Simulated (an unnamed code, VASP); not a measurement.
One calculation of InP, two programs

INCAR

```
PREC = Accurate
ENCUT = 500
EDIFF = 1E-6
ISMEAR = 0
SIGMA = 0.1
LREAL = F
LASPH = T
NELM = 120
ALGO = Normal
ISIF = 2
LWAVE = F
LCHARG = T
LELF = T
LVHAR = T
NBANDS = 16
GGA_COMPAT = F
```

File KPOINTS:

```
Automatic mesh
0
Gamma
  6 6 6
```

The input POSCAR:

```
InP
1.0
    0.0000000000      2.9305000000      2.9305000000
    2.9305000000      0.0000000000      2.9305000000
    2.9305000000      2.9305000000      0.0000000000
In P
1 1
Direct
    0.0000000000      0.0000000000      0.0000000000
    0.2500000000      0.2500000000      0.2500000000
```

Input for the unnamed code:

```yaml
crystal:
  lattice:
    - [0.0, 2.9305, 2.9305]
    - [2.9305, 0.0, 2.9305]
    - [2.9305, 2.9305, 0.0]
  atoms:
    - { symbol: In, position: [0.0, 0.0, 0.0] }
    - { symbol: P, position: [0.25, 0.25, 0.25] }
basis:
  ecutwfc: 420
kpoints:
  mp_grid: { grid: [6, 6, 6] }
hamiltonian:
  xc: lda
scf:
  occupations: { method: gaussian, width: 0.1 }
output:
  forces: true
  stress: true
  eigenvalues: true
```

Alike in both runs: task single point; functional LDA; k mesh 6 × 6 × 6; occupations gaussian, width 0.1 eV; no spin polarisation.

|  | VASP | unnamed code |
| --- | --- | --- |
| version | VASP 6.6.1 | unnamed code |
| potentials or method | VASP PAW LDA potentials, release 64 (In_d, P) | scalar-relativistic, plane waves, PAW |
| plane-wave cutoff (eV) | 500 | 420 |
| valence electrons in the cell | 18 | 18 |

```tsv
	VASP	unnamed code	unnamed code less VASP
gap on the k mesh at the Fermi level (eV)	0.51	0.48	-0.029
least direct gap on the mesh (eV)	0.51	0.48	-0.029
pressure (GPa)	-1.2	-1.2	-0.02
```

LDA's correlation is that of Perdew and Zunger in VASP and of Perdew and Wang (1992) in the unnamed code.

Time and hardware:

- unnamed code: 2 s of wall time on 1 thread of an Intel Xeon at 2.7 GHz, started by `dft run input.yaml --threads 1 --pin off --max-ram 3072MiB --backend cpu --events-out ev --progress --plain --runs-dir out`.

Each run was timed once on a shared host, so it is rough. A time includes anything else that the run computed. The unnamed code was a development build. These times show the scale of the cost.
